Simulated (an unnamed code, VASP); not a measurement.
**BeZn3Te4: VASP beside the unnamed code**

The input INCAR:

```
PREC = Accurate
ENCUT = 520
EDIFF = 1E-6
ISMEAR = 0
SIGMA = 0.1
LREAL = Auto
LASPH = True
NELM = 60
ALGO = Normal
ISIF = 2
LWAVE = False
LCHARG = False
GGA = PE
NBANDS = 76
```

The input KPOINTS:

```
Automatic mesh
0
Gamma
  2 2 2
```

POSCAR

```
BeZn3Te4
1.0
    0.0000000000      0.0000000000     -7.0236592817
    0.0000000000     -7.3824209390      0.0000000000
   -8.5268161657      0.0000000000      0.0000000000
Be Zn Te
2 6 8
Direct
    0.5007718204      0.8309214829      0.5000000000
    0.0007718204      0.1690785171      1.0000000000
    0.4996464543      0.8401693506      1.0000000000
    0.9982518425      0.6692992737      0.2489153680
    0.9982518425      0.6692992737      0.7510846320
    0.9996464543      0.1598306494      0.5000000000
    0.4982518425      0.3307007263      0.7489153680
    0.4982518425      0.3307007263      0.2510846320
    0.6178523003      0.6741685248      0.7368084483
    0.6178523003      0.6741685248      0.2631915517
    0.1185694919      0.8551682131      1.0000000000
    0.1488039478      0.8276946520      0.5000000000
    0.1178523003      0.3258314752      0.2368084483
    0.1178523003      0.3258314752      0.7631915517
    0.6488039478      0.1723053480      1.0000000000
    0.6185694919      0.1448317869      0.5000000000
```

Input for the unnamed code:

```yaml
crystal:
  lattice:
    - [0.0, 0.0, -7.0236592817]
    - [0.0, -7.382420939, 0.0]
    - [-8.5268161657, 0.0, 0.0]
  atoms:
    - { symbol: Be, position: [0.5007718204, 0.8309214829, 0.5] }
    - { symbol: Be, position: [0.0007718204, 0.1690785171, 1.0] }
    - { symbol: Zn, position: [0.4996464543, 0.8401693506, 1.0] }
    - { symbol: Zn, position: [0.9982518425, 0.6692992737, 0.248915368] }
    - { symbol: Zn, position: [0.9982518425, 0.6692992737, 0.751084632] }
    - { symbol: Zn, position: [0.9996464543, 0.1598306494, 0.5] }
    - { symbol: Zn, position: [0.4982518425, 0.3307007263, 0.748915368] }
    - { symbol: Zn, position: [0.4982518425, 0.3307007263, 0.251084632] }
    - { symbol: Te, position: [0.6178523003, 0.6741685248, 0.7368084483] }
    - { symbol: Te, position: [0.6178523003, 0.6741685248, 0.2631915517] }
    - { symbol: Te, position: [0.1185694919, 0.8551682131, 1.0] }
    - { symbol: Te, position: [0.1488039478, 0.827694652, 0.5] }
    - { symbol: Te, position: [0.1178523003, 0.3258314752, 0.2368084483] }
    - { symbol: Te, position: [0.1178523003, 0.3258314752, 0.7631915517] }
    - { symbol: Te, position: [0.6488039478, 0.172305348, 1.0] }
    - { symbol: Te, position: [0.6185694919, 0.1448317869, 0.5] }
basis:
  ecutwfc: 420
kpoints:
  mp_grid: { grid: [2, 2, 2] }
hamiltonian:
  xc: pbe
scf:
  occupations: { method: gaussian, width: 0.1 }
  lower_state_search: "off"
output:
  forces: true
  stress: true
  eigenvalues: true
```

Alike in both runs: task single point; functional PBE; k mesh 2 × 2 × 2; occupations gaussian, width 0.1 eV; no spin polarisation.

|  | VASP | unnamed code |
| --- | --- | --- |
| version | VASP 6.6.1 | unnamed code |
| potentials or method | VASP PAW PBE potentials, release 64 (Be, Zn, Te) | scalar-relativistic, plane waves, PAW |
| plane-wave cutoff (eV) | 520 | 420 |
| valence electrons in the cell | 124 | 204 |

```tsv
	VASP	unnamed code	unnamed code less VASP
gap on the k mesh at the Fermi level (eV)	1.61	1.61	+0.001
least direct gap on the mesh (eV)	1.61	1.61	+0.001
pressure (GPa)	0.1	0.0	-0.10
traceless stress, the component that is largest in VASP (GPa)	0.32	0.32	-0.003
rms of the force components (eV/Å)	0.022	0.019	-0.0027
```

Atom by atom the forces differ by 0.003 eV/Å (rms over components). VASP's potentials hold 124 valence electrons a cell and the unnamed code's 204, so a difference there can come from the potentials and not from the codes.

The k mesh is coarse, so the values compare programs but aren't converged. Neither program's run includes spin-orbit coupling.

Cost of the runs:

- unnamed code: 14 s of wall time on 1 thread of an Intel Xeon 6975P-C (Granite Rapids), started by `dft run input.yaml --threads 1 --pin off --max-ram 2560MiB --backend cpu --events-out ev --progress --plain --runs-dir out`.

Each run was timed once on a shared host, so it is rough. A run may also have computed things that aren't shown. The unnamed code was a development build. These times show the scale of the cost.
